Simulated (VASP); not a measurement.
A run of VASP 6.6.1 is set up as follows.

The input INCAR:

```
PREC = Accurate
ENCUT = 500
EDIFF = 1E-6
ISMEAR = -1
SIGMA = 0.1
LREAL = False
LASPH = True
NELM = 120
ALGO = Normal
ISIF = 2
LWAVE = False
LCHARG = False
GGA = PE
NBANDS = 15
GGA_COMPAT = False
```

Contents of KPOINTS:

```
Automatic mesh
0
Gamma
  5 5 5
```

POSCAR

```
CsCl
1.0
    0.0000000000      3.5349672158      3.5349672158
    3.5349672158      0.0000000000      3.5349672158
    3.5349672158      3.5349672158      0.0000000000
Cs Cl
1 1
Direct
    0.0000000000      0.0000000000      0.0000000000
    0.5000000000      0.5000000000      0.5000000000
```

Potentials or basis: VASP PAW PBE potentials, release 64 (Cs_sv, Cl).

Run with:

```bash
$ cat potpaw_PBE.64/Cs_sv/POTCAR potpaw_PBE.64/Cl/POTCAR > POTCAR
$ mpirun -np 1 vasp_std > vasp.out
```

Task: What does it give for the band gap on the k mesh?

Result: 4.85 eV.

Task: What does it give for the pressure?

Result: 0.0 GPa.

Caveat: spin-orbit coupling is left out, which moves the levels of the heavy elements.

Cost: the PBE single point behind this (2 atoms in its input) took 11 s on one MPI rank of Intel Xeon 8259CL. The host was shared with other jobs.
